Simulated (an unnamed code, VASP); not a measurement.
Two plane-wave programs on VI

The input POSCAR:

```
VI
1.0
    3.6808929160      0.0000000000      0.0000000000
    0.0000000000      3.6808929160      0.0000000000
    0.0000000000      0.0000000000      3.6808929160
V I
1 1
Direct
    0.0000000000      0.0000000000      0.0000000000
    0.5000000000      0.5000000000      0.5000000000
```

The input INCAR.step1:

```
SYSTEM = VI
PREC = Accurate
ENCUT = 600
ISMEAR = 0
SIGMA = 0.1
LREAL = .FALSE.
LASPH = .TRUE.
NELM = 150
ISPIN = 2
MAGMOM = 3.76 0
LMAXMIX = 4
GGA = PE
ALGO = Normal
EDIFF = 1E-4
LWAVE = .TRUE.
LCHARG = .FALSE.
```

INCAR.step2

```
SYSTEM = VI
PREC = Accurate
ENCUT = 600
EDIFF = 1E-6
ISMEAR = 0
SIGMA = 0.1
LREAL = .FALSE.
LASPH = .TRUE.
NELM = 150
ALGO = Normal
ISIF = 3
LWAVE = .FALSE.
LCHARG = .FALSE.
ISPIN = 2
MAGMOM = 3.76 0
LORBIT = 11
LMAXMIX = 4
METAGGA = R2SCAN
LMIXTAU = .TRUE.
IBRION = 2
NSW = 90
EDIFFG = -0.04
ISTART = 1
```

The input KPOINTS:

```
Automatic mesh
0
G
  6 6 6
  0 0 0
```

Input for the unnamed code:

```yaml
crystal:
  lattice:
    - [3.680892916, 0.0, 0.0]
    - [0.0, 3.680892916, 0.0]
    - [0.0, 0.0, 3.680892916]
  atoms:
    - { symbol: V, position: [0.0, 0.0, 0.0], spin: 3.76 }
    - { symbol: I, position: [0.5, 0.5, 0.5] }
basis:
  ecutwfc: 500
kpoints:
  mp_grid: { grid: [6, 6, 6] }
hamiltonian:
  xc: r2scan
scf:
  occupations: { method: gaussian, width: 0.1 }
  lower_state_search: "off"
output:
  forces: true
  stress: true
  eigenvalues: true
  populations: true
magnetization:
  spin_polarized: true
relax:
  adjacent_minimum: "off"
  f_tol: 0.04
  max_steps: 70
  cell: { stress_tol: 0.4 }
```

Alike in both runs: task relaxation of cell and atoms; functional r2SCAN; k mesh 6 × 6 × 6; occupations gaussian, width 0.1 eV; collinear spin.

|  | VASP | unnamed code |
| --- | --- | --- |
| version | VASP 6.6.1 | unnamed code |
| potentials or method | VASP PAW PBE potentials, release 64 (V_sv, I) | scalar-relativistic, plane waves, PAW |
| plane-wave cutoff (eV) | 600 | 500 |
| valence electrons in the cell | 20 | 30 |

```csv
,VASP,unnamed code,unnamed code less VASP
"gap on the k mesh at the Fermi level, each at its own relaxed structure (eV)",none,none,-
net moment per atom (μB),1.98,1.98,0.000
size of the moment on the site where the two differ most (μB),3.20,3.44,+0.231
relaxed volume (Å³/atom),24.64,24.66,+0.014
relaxed length of the cell vector where the two differ most in proportion (Å),3.666,3.667,+0.0007
```

VASP's potentials were made for PBE, not for r2SCAN. Site moments also hang on the region over which each program counts them. A gap of «none» marks a metal or a gap that the smearing closes. VASP's potentials hold 20 valence electrons a cell and the unnamed code's 30, so a difference there can come from the potentials and not from the codes.

Neither program's run includes spin-orbit coupling.

How long it took:

|  | unnamed code | VASP |
| --- | --- | --- |
| wall time | 14 s | not given |
| run on | 1 thread | 1 core |
| processor | Intel Xeon 6975P-C (Granite Rapids) | virtual AMD Turin |
| launch command | `dft run input.yaml --threads 1 --pin off --max-ram 2560MiB --backend cpu --events-out ev --progress --plain --runs-dir out` | `mpirun -np 1 vasp_std > vasp.out` |

Each time is that of a single run on a host shared with other jobs, which can slow it. The unnamed code's time covers its whole relaxation, of 3 steps. The unnamed code was a development build.
